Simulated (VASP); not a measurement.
Input of a VASP 6.6.1 run:

INCAR

```
ALGO = Normal
EDIFF = 1E-6
ENCUT = 520
GGA = PE
ISIF = 2
ISMEAR = -1
LASPH = True
LCHARG = False
LREAL = False
LWAVE = False
NBANDS = 11
NELM = 60
PREC = Accurate
SIGMA = 0.02
```

The input KPOINTS:

```
k-points
0
Gamma
  8 8 8
```

POSCAR

```
MgS
1.0
    0.0000000000      2.7660497593      2.7660497593
    2.7660497593      0.0000000000      2.7660497593
    2.7660497593      2.7660497593      0.0000000000
Mg S
1 1
Direct
    0.0000000000      0.0000000000      0.0000000000
    0.2500000000      0.2500000000      0.2500000000
```

Potentials or basis: VASP PAW PBE potentials, release 64 (Mg, S).

The run is started by

```bash
$ cat potpaw_PBE.64/Mg/POTCAR potpaw_PBE.64/S/POTCAR > POTCAR
$ mpirun -np 1 vasp_std > vasp.out
```

(1) What does it give for the band gap on the k mesh?

(2) Estimate the pressure.

Results:

(1) 3.81 eV.

(2) 5.7 GPa.

Caveat: the cell differs from its parent crystal (strain -2.3%); the cell stands under pressure; the structure was generated, so it needn't be the stable form of MgS.

The PBE single point behind this (2 atoms in its input) took 23 s (wall time) on one MPI rank of Intel Xeon 8259CL. The host was shared, so the time is rough.
